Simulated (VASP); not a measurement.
# Bi3B (P6_3/mmc) in VASP: a series of runs

Runs on Bi3B. Level: PBE. Tasks: single point, relaxation of cell and atoms.

Everything below comes from runs of VASP 6.6.1. Logs are shortened: lines on timing, memory, paths and dates and some standing lists are left out, and cuts for length are marked.

### 1 The cell of the first run

It takes space group P6_3/mmc (No. 194, hexagonal). The conventional cell has a = 8.687 Å, b = 8.687 Å, c = 3.564 Å, α = 90.00°, β = 90.00°, γ = 120.00°. B (site symmetry -6m2) has 6 Bi at 2.59 Å within 3.4 Å. Bi (site symmetry mm2) has 2 B at 2.59 Å and 2 Bi at 3.25 Å within 3.4 Å.

### 2 Single point, PBE

INCAR reads:

```
PREC = Accurate ; ENCUT = 520
EDIFF = 1E-6 ; ISMEAR = 0
SIGMA = 0.1 ; LREAL = False
LASPH = True ; NELM = 100
ALGO = Fast ; ISIF = 2
LWAVE = False ; LCHARG = False
GGA = PE ; NBANDS = 58
```

KPOINTS reads:

```
Automatic mesh
0
Gamma
  3 3 4
```

POSCAR reads:

```
Bi3B
1.0
    8.6870914873      0.0000000000      0.0000000000
   -4.3435457437      7.5232419130      0.0000000000
    0.0000000000      0.0000000000      3.5638825529
B Bi
2 6
Direct
    0.3333333333      0.6666666667      0.2500000000
    0.6666666667      0.3333333333      0.7500000000
    0.7914370959      0.5828741917      0.2500000000
    0.2085629041      0.7914370959      0.7500000000
    0.4171258083      0.2085629041      0.2500000000
    0.2085629041      0.4171258083      0.7500000000
    0.7914370959      0.2085629041      0.2500000000
    0.5828741917      0.7914370959      0.7500000000
```

Potentials or basis: VASP PAW PBE potentials, release 64 (B, Bi_d).

On the command line:

```bash
$ cat potpaw_PBE.64/B/POTCAR potpaw_PBE.64/Bi_d/POTCAR > POTCAR
$ mpirun -np 1 vasp_std > vasp.out
```

OUTCAR:

```text
PREC = Accurate
   ENCUT = 520
   EDIFF = 1E-6
   ISMEAR = 0
   LREAL = False
   LASPH = True
   NELM = 100
   ISIF = 2
   GGA = PE

 ion  position               nearest neighbor table
   1  0.333  0.667  0.250-   8 2.59   8 2.59   6 2.59   6 2.59   4 2.59   4 2.59
   2  0.667  0.333  0.750-   5 2.59   5 2.59   3 2.59   3 2.59   7 2.59   7 2.59
   3  0.791  0.583  0.250-   2 2.59   2 2.59   5 3.25   7 3.25   4 3.61   4 3.61   8 3.61   8 3.61

   4  0.209  0.791  0.750-   1 2.59   1 2.59   8 3.25   6 3.25   3 3.61   3 3.61   5 3.61   5 3.61

   5  0.417  0.209  0.250-   2 2.59   2 2.59   3 3.25   7 3.25   4 3.61   4 3.61   6 3.61   6 3.61

   6  0.209  0.417  0.750-   1 2.59   1 2.59   8 3.25   4 3.25   7 3.61   7 3.61   5 3.61   5 3.61

   7  0.791  0.209  0.250-   2 2.59   2 2.59   5 3.25   3 3.25   6 3.61   6 3.61   8 3.61   8 3.61

   8  0.583  0.791  0.750-   1 2.59   1 2.59   6 3.25   4 3.25   7 3.61   7 3.61   3 3.61   3 3.61

  LATTYP: Found a hexagonal cell.
 ALAT       =     8.6870914873
 C/A-ratio  =     0.4102503764

  Lattice vectors:

 A1 = (   8.6870914873,   0.0000000000,   0.0000000000)
 A2 = (  -4.3435457437,   7.5232419130,   0.0000000000)
 A3 = (   0.0000000000,   0.0000000000,   3.5638825529)

Analysis of symmetry for initial positions (statically):
=====================================================================
 Subroutine PRICEL returns:
 Original cell was already a primitive cell.

 Routine SETGRP: Setting up the symmetry group for a
 hexagonal supercell.

 Subroutine GETGRP returns: Found 24 space group operations
 (whereof 12 operations were pure point group operations)
 out of a pool of 24 trial point group operations.

The static configuration has the point symmetry D_3d.
 The point group associated with its full space group is D_6h.

Analysis of symmetry for dynamics (positions and initial velocities):
=====================================================================
 Subroutine PRICEL returns:
 Original cell was already a primitive cell.

 Routine SETGRP: Setting up the symmetry group for a
 hexagonal supercell.

 Subroutine GETGRP returns: Found 24 space group operations
 (whereof 12 operations were pure point group operations)
 out of a pool of 24 trial point group operations.

The dynamic configuration has the point symmetry D_3d.
 The point group associated with its full space group is D_6h.

 Subroutine INISYM returns: Found 24 space group operations
 (whereof 12 operations are pure point group operations),
 and found     1 'primitive' translations

----------------------------------------------------------------------------------------

                                     Primitive cell

  volume of cell :     232.9179

  direct lattice vectors                    reciprocal lattice vectors
     8.687091487  0.000000000  0.000000000     0.115113327  0.066460710  0.000000000
    -4.343545744  7.523241913  0.000000000     0.000000000  0.132921420  0.000000000
     0.000000000  0.000000000  3.563882553     0.000000000  0.000000000  0.280592860

  length of vectors
     8.687091487  8.687091487  3.563882553     0.132921420  0.132921420  0.280592860

  position of ions in fractional coordinates (direct lattice)
     0.333333333  0.666666667  0.250000000
     0.666666667  0.333333333  0.750000000
     0.791437096  0.582874192  0.250000000
     0.208562904  0.791437096  0.750000000
     0.417125808  0.208562904  0.250000000
     0.208562904  0.417125808  0.750000000
     0.791437096  0.208562904  0.250000000
     0.582874192  0.791437096  0.750000000

  ion indices of the primitive-cell ions
   primitive index   ion index
                 1           1
                 2           2
                 3           3
                 4           4
                 5           5
                 6           6
                 7           7
                 8           8

----------------------------------------------------------------------------------------

 KPOINTS: Automatic mesh

Automatic generation of k-mesh.
 Grid dimensions read from file:
 generate k-points for:    3    3    4

 Generating k-lattice:

  Cartesian coordinates                     Fractional coordinates (reciprocal lattice)
     0.038371109  0.022153570  0.000000000     0.333333333  0.000000000  0.000000000
     0.000000000  0.044307140  0.000000000     0.000000000  0.333333333  0.000000000
     0.000000000  0.000000000  0.070148215     0.000000000  0.000000000  0.250000000

  Length of vectors
     0.044307140  0.044307140  0.070148215

  Shift w.r.t. Gamma in fractional coordinates (k-lattice)
     0.000000000  0.000000000  0.000000000

 Subroutine IBZKPT returns following result:
 ===========================================

 Found      9 irreducible k-points:

 Following reciprocal coordinates:
            Coordinates               Weight
  0.000000  0.000000  0.000000      1.000000
  0.333333 -0.000000  0.000000      6.000000
  0.333333  0.333333  0.000000      2.000000
  0.000000  0.000000  0.250000      2.000000
  0.333333 -0.000000  0.250000     12.000000
  0.333333  0.333333  0.250000      4.000000
  0.000000  0.000000  0.500000      1.000000
  0.333333 -0.000000  0.500000      6.000000
  0.333333  0.333333  0.500000      2.000000
   k-points           NKPTS =      9   k-points in BZ     NKDIM =      9   number of bands    NBANDS=     58
   number of dos      NEDOS =    301   number of ions     NIONS =      8
   total plane-waves  NPLWV = 137200
   dimension x,y,z NGX =    70 NGY =   70 NGZ =   28
   dimension x,y,z NGXF=   140 NGYF=  140 NGZF=   56
   ions per type =               2   6
   NGX,Y,Z   is equivalent  to a cutoff of  13.40, 13.40, 13.06 a.u.
   NGXF,Y,Z  is equivalent  to a cutoff of  26.79, 26.79, 26.12 a.u.
 SYSTEM =  unknown system
   PREC   = accura    normal or accurate (medium, high low for compatibility)
   ISTART =      0    job   : 0-new  1-cont  2-samecut
   ICHARG =      2    charge: 1-file 2-atom 10-const
   ISPIN  =      1    spin polarized calculation?
   LNONCOLLINEAR =      F non collinear calculations
   LSORBIT =      F    spin-orbit coupling
   LASPH  =      T    aspherical Exc in radial PAW
   ENCUT  =  520.0 eV  38.22 Ry    6.18 a.u.  16.15 16.15  6.63*2*pi/ulx,y,z
   NELM   =    100;   NELMIN=  2; NELMDL= -5     # of ELM steps
[... 17 lines left out ...]
   IALGO  =     68    algorithm
   IMIX   =      4    mixing-type and parameters
     AMIX     =   0.40;   BMIX     =  1.00
     AMIX_MAG =   1.60;   BMIX_MAG =  1.00
  volume/ion in A,a.u.               =      29.11       196.48
  Fermi-wavevector in a.u.,A,eV,Ry     =   1.218328  2.302307 20.195450  1.484324
  Thomas-Fermi vector in A             =   2.353618
   LORBIT       =      0    0 simple, 1 ext, 2 COOP (PROOUT), +10 PAW based schemes
   GGA     = PE    functional components
   LHFCALC =     F    Hartree Fock is set to
   AEXX    =    0.0000 exact exchange contribution
   IVDW    =     0    specifies the selected vdW correction
   LEPSILON=     F    determine dielectric tensor
   LRPA    =     F    only Hartree local field effects (RPA)
 non-spin polarized calculation
 RMM-DIIS sequential band-by-band and
 Gauss-broadening in eV      SIGMA  =   0.10
  energy-cutoff  :      520.00
  volume of cell :      232.92
 maximum number of plane-waves:      6294
 NGX is ok and might be reduce to    70

 number of electron      96.0000009 magnetization

 Free energy of the ion-electron system (eV)
  ---------------------------------------------------
  ext. energy  EPLUGINS =         0.00000000
  ---------------------------------------------------
  free energy    TOTEN  =       -31.87872552 eV

  energy without entropy =      -31.85546847  energy(sigma->0) =      -31.86709700

 E-fermi :   6.2956     XC(G=0):  -9.4851

 val. band max:        5.8819400900   @ k =   0.3333  -0.0000   0.2500
 cond. band min:       6.2957137121   @ k =   0.3333  -0.0000   0.0000
 fundamental gap:      0.4137736221
 Fermi energy:         6.2956422988

 k-point     1 :       0.0000    0.0000    0.0000
  band No.  band energies     occupation
      1     -16.7817      2.00000
      2     -16.7646      2.00000
      3     -16.7465      2.00000
      4     -16.7465      2.00000
      5     -16.7119      2.00000
      6     -16.7119      2.00000
[... 50 lines left out ...]
     57       9.9036      0.00000
     58       9.9040      0.00000

 k-point     2 :       0.3333   -0.0000    0.0000
  band No.  band energies     occupation
      1     -16.7761      2.00000
      2     -16.7661      2.00000
      3     -16.7507      2.00000
      4     -16.7419      2.00000
      5     -16.7193      2.00000
      6     -16.7116      2.00000
[... 50 lines left out ...]
     57       9.9811      0.00000
     58      10.4798      0.00000

 k-point     3 :       0.3333    0.3333    0.0000
  band No.  band energies     occupation
      1     -16.7699      2.00000
      2     -16.7699      2.00000
      3     -16.7546      2.00000
      4     -16.7300      2.00000
      5     -16.7300      2.00000
      6     -16.7124      2.00000
[... 50 lines left out ...]
     57      10.5379      0.00000
     58      10.5658      0.00000

 k-point     4 :       0.0000    0.0000    0.2500
  band No.  band energies     occupation
      1     -16.7648      2.00000
      2     -16.7403      2.00000
      3     -16.7342      2.00000
      4     -16.7342      2.00000
      5     -16.7095      2.00000
      6     -16.7095      2.00000
[... 50 lines left out ...]
     57      10.2906      0.00000
     58      10.3753      0.00000

 k-point     5 :       0.3333   -0.0000    0.2500
  band No.  band energies     occupation
      1     -16.7599      2.00000
      2     -16.7466      2.00000
      3     -16.7387      2.00000
      4     -16.7332      2.00000
      5     -16.7174      2.00000
      6     -16.7082      2.00000
[... 50 lines left out ...]
     57       9.8520      0.00000
     58      10.2976      0.00000

 k-point     6 :       0.3333    0.3333    0.2500
  band No.  band energies     occupation
      1     -16.7530      2.00000
      2     -16.7530      2.00000
      3     -16.7427      2.00000
      4     -16.7265      2.00000
      5     -16.7265      2.00000
      6     -16.7080      2.00000
[... 50 lines left out ...]
     57      10.2956      0.00000
     58      10.3278      0.00000

 k-point     7 :       0.0000    0.0000    0.5000
  band No.  band energies     occupation
      1     -16.7419      2.00000
      2     -16.7419      2.00000
      3     -16.7212      2.00000
      4     -16.7212      2.00000
      5     -16.7212      2.00000
      6     -16.7212      2.00000
[... 50 lines left out ...]
     57       9.0062      0.00000
     58       9.0062      0.00000

 k-point     8 :       0.3333   -0.0000    0.5000
  band No.  band energies     occupation
      1     -16.7449      2.00000
      2     -16.7449      2.00000
      3     -16.7361      2.00000
      4     -16.7361      2.00000
      5     -16.7232      2.00000
      6     -16.7232      2.00000
[... 50 lines left out ...]
     57       9.4861      0.00000
     58       9.4928      0.00000

 k-point     9 :       0.3333    0.3333    0.5000
  band No.  band energies     occupation
      1     -16.7452      2.00000
      2     -16.7452      2.00000
      3     -16.7398      2.00000
      4     -16.7398      2.00000
      5     -16.7264      2.00000
      6     -16.7264      2.00000
[... 50 lines left out ...]
     57       9.8748      0.00000
     58      10.1872      0.00000

------------------------ aborting loop because EDIFF is reached ----------------------------------------

  FORCE on cell =-STRESS in cart. coord.  units (eV):
  Direction    XX          YY          ZZ          XY          YZ          ZX
  --------------------------------------------------------------------------------------
  -------------------------------------------------------------------------------------
  Total       -0.1302167     -0.1302167     -0.4071829      0.0000000      0.0000000      0.0000000
  in kB       -0.8957245     -0.8957245     -2.8008982      0.0000000      0.0000000      0.0000000
  external PRESSURE =      -1.5307824 kB  Pullay stress =       0.0000000 kB

 VOLUME and BASIS-vectors are now :
 -----------------------------------------------------------------------------
  energy-cutoff  :      520.00
  volume of cell :      232.92
      direct lattice vectors                 reciprocal lattice vectors
     8.687091487  0.000000000  0.000000000     0.115113327  0.066460710  0.000000000
    -4.343545744  7.523241913  0.000000000     0.000000000  0.132921420  0.000000000
     0.000000000  0.000000000  3.563882553     0.000000000  0.000000000  0.280592860

 POSITION                                       TOTAL-FORCE (eV/Angst)
 -----------------------------------------------------------------------------------
     -0.00000      5.01549      0.89097        -0.000000      0.000000      0.000000
      4.34355      2.50775      2.67291        -0.000000     -0.000000      0.000000
      4.34355      4.38510      0.89097         0.000000     -0.032647     -0.000000
     -1.62584      5.95417      2.67291         0.028273     -0.016323      0.000000
      2.71771      1.56907      0.89097         0.028273      0.016323      0.000000
     -0.00000      3.13814      2.67291        -0.000000      0.032647      0.000000
      5.96938      1.56907      0.89097        -0.028273      0.016323     -0.000000
      1.62584      5.95417      2.67291        -0.028273     -0.016323     -0.000000
 -----------------------------------------------------------------------------------
    total drift:                               -0.000001      0.000001     -0.000000

  FREE ENERGIE OF THE ION-ELECTRON SYSTEM (eV)
  ---------------------------------------------------
  free  energy   TOTEN  =       -31.8787255246 eV

  energy  without entropy=      -31.8554684731  energy(sigma->0) =      -31.86709700
```

It took 2.2 min on 1 thread of AMD EPYC 9R45 (Zen 5), shared host; peak memory 0.36 GiB.

What came out:

- Free energy: -31.8787 eV
- Pressure: -0.2 GPa
- Largest force: 0.033 eV/Å
- Band gap on the k mesh: zero (bands 48 and 49 overlap by 2.30 eV)

Forces in eV/Å, atoms in the order of the input:
```
B    0.000  0.000  0.000
B    0.000  0.000  0.000
Bi   0.000 -0.033  0.000
Bi   0.028 -0.016  0.000
Bi   0.028  0.016  0.000
Bi   0.000  0.033  0.000
Bi  -0.028  0.016  0.000
Bi  -0.028 -0.016  0.000
```

Stress tensor (GPa, compression positive):
```
-0.09  0.00  0.00
 0.00 -0.09  0.00
 0.00  0.00 -0.28
```

Levels at points of the mesh, in eV from the Fermi level:
```
           k point  band 44  band 45  band 46  band 47  band 48  band 49  band 50  band 51  band 52  band 53
(0.00, 0.00, 0.00)    -1.46    -0.95    -0.69    -0.69     0.23     1.99     1.99     2.17     2.58     2.58
(0.00, 0.00, 0.50)    -3.83    -0.68    -0.68    -0.68    -0.68     1.02     1.02     1.14     1.14     1.66
```

Caveat: the k points lie up to 0.44 Å⁻¹ apart, too coarse for converged energies and pressures of a metal; spin-orbit coupling is left out, which moves the levels of the heavy elements.

### 3 Relaxation of cell and atoms, PBE

This run uses another cell than the first one, of 25.04 Å³/atom.

INCAR reads:

```
ALGO = Fast
EDIFF = 1E-6
EDIFFG = -0.04
ENCUT = 600
GGA = PE
IBRION = 2
ISIF = 3
ISMEAR = 0
LASPH = T
LCHARG = F
LREAL = F
LWAVE = F
NELM = 60
NSW = 90
PREC = Accurate
SIGMA = 0.1
```

KPOINTS reads:

```
k-points
0
Gamma
  3 3 4
```

POSCAR reads:

```
Bi3B
1.0
    6.6056517305      0.0000000000      0.0000000000
   -3.3028258653      5.7206622072      0.0000000000
    0.0000000000      0.0000000000      5.3020547151
B Bi
2 6
Direct
    0.3333333333      0.6666666667      0.2500000000
    0.6666666667      0.3333333333      0.7500000000
    0.8330000000      0.6660000000      0.2500000000
    0.1670000000      0.8330000000      0.7500000000
    0.3340000000      0.1670000000      0.2500000000
    0.1670000000      0.3340000000      0.7500000000
    0.8330000000      0.1670000000      0.2500000000
    0.6660000000      0.8330000000      0.7500000000
```

Potentials or basis: VASP PAW PBE potentials, release 64 (B, Bi_d).

On the command line:

```bash
$ cat potpaw_PBE.64/B/POTCAR potpaw_PBE.64/Bi_d/POTCAR > POTCAR
$ mpirun -np 1 vasp_std > vasp.out
```

It took 48 min on 1 thread of AMD EPYC 9R45 (Zen 5), shared host; peak memory 0.4 GiB.

The run converged. Its results:

```yaml
Free_energy: -31.8338 eV
Relaxed_volume: 28.84 Å³/atom
Relaxed_cell: a = 8.655 Å, b = 8.655 Å, c = 3.556 Å, α = 90.00°, β = 90.00°, γ = 120.00°
Space_group_after_relaxing_to_0.1_Å: P6_3/mmc (No. 194)
Energy_gained_by_relaxing: 487.0 meV/atom
Ionic_steps: 36
Pressure_after_relaxing: 0.0 GPa
Largest_force_after_relaxing: 0.027 eV/Å
Band_gap_on_the_k_mesh: zero (bands 48 and 49 overlap by 2.32 eV)
```

Forces on the atoms (eV/Å):
```
B    0.000  0.000  0.000
B    0.000  0.000  0.000
Bi   0.000 -0.027  0.000
Bi   0.023 -0.014  0.000
Bi   0.023  0.014  0.000
Bi   0.000  0.027  0.000
Bi  -0.023  0.014  0.000
Bi  -0.023 -0.014  0.000
```

Stress tensor (GPa, compression positive):
```
-0.04  0.00  0.00
 0.00 -0.04  0.00
 0.00  0.00  0.20
```

Step by step:
```tsv
step	energy change (eV)	largest force (eV/Å)	pressure (GPa)	volume (Å³)
1	0.0000	0.7366	3.87	200.36
2	-0.3421	0.4889	-1.48	218.33
3	-0.3423	0.4994	-1.34	217.75
4	-0.4779	0.4590	-0.88	214.46
5	-0.6971	0.2304	2.03	204.43
6	-0.7736	0.0764	1.29	208.24
7	-0.8167	0.1509	0.54	213.67
8	-0.8189	0.2048	0.38	215.06
9	-0.8648	0.1302	-0.50	218.12
10	-1.1552	0.1269	-2.78	227.11
11	-1.5386	0.3874	-5.35	243.99
12	-1.5237	0.3254	-4.98	240.76
13	-1.5279	0.3277	-5.00	240.98
14	-1.5394	0.3431	-5.08	241.63
15	-1.5570	0.3733	-5.23	242.91
16	-1.5791	0.4365	-5.50	245.41
17	-1.6289	0.6005	-6.07	250.17
18	-1.6844	0.6203	-5.98	249.47
19	-1.8500	0.6964	-5.72	247.37
20	-2.1734	0.8219	-5.13	243.00
21	-2.8692	0.9017	-4.15	233.64
22	-2.5259	0.6497	4.95	212.37
23	-3.0859	0.8479	-2.25	227.23
24	-3.0957	0.8367	-1.63	225.63
25	-3.1659	0.8257	-1.42	223.94
26	-3.3599	0.8292	-0.57	218.87
27	-3.4294	0.3784	2.58	208.77
28	-3.4751	0.6143	1.11	212.96
29	-3.5612	0.5612	0.90	214.48
30	-3.7400	0.1574	0.73	219.08
31	-3.6326	0.8095	2.25	228.45
32	-3.7705	0.1390	1.13	222.06
33	-3.8681	0.0304	0.15	227.57
34	-3.8921	0.0994	-0.51	232.58
35	-3.8924	0.0862	-0.42	232.01
36	-3.8957	0.0271	0.04	230.73
```

Final structure:
```yaml
crystal:
  lattice:
    - [8.65540, 0.00000, 0.00000]
    - [-4.32770, 7.49579, 0.00000]
    - [0.00000, 0.00000, 3.55636]
  atoms:
    - { symbol: B, position: [0.33333, 0.66667, 0.25000] }
    - { symbol: B, position: [0.66667, 0.33333, 0.75000] }
    - { symbol: Bi, position: [0.79191, 0.58382, 0.25000] }
    - { symbol: Bi, position: [0.20809, 0.79191, 0.75000] }
    - { symbol: Bi, position: [0.41618, 0.20809, 0.25000] }
    - { symbol: Bi, position: [0.20809, 0.41618, 0.75000] }
    - { symbol: Bi, position: [0.79191, 0.20809, 0.25000] }
    - { symbol: Bi, position: [0.58382, 0.79191, 0.75000] }
```

Levels at points of the mesh, in eV from the Fermi level:
```
           k point  band 44  band 45  band 46  band 47  band 48  band 49  band 50  band 51  band 52  band 53
(0.00, 0.00, 0.00)    -1.45    -0.93    -0.70    -0.70     0.23     2.01     2.01     2.22     2.59     2.59
(0.00, 0.00, 0.50)    -3.85    -0.67    -0.67    -0.67    -0.67     1.04     1.04     1.13     1.13     1.66
```

Caveat: the k points lie up to 0.44 Å⁻¹ apart in the final cell, too coarse for converged energies and pressures of a metal; the volume moved by over 15 % at a fixed basis, so the end points are rough; spin-orbit coupling is left out, which moves the levels of the heavy elements.

The gap in the log of VASP goes by the Fermi energy; the results here count the filled bands.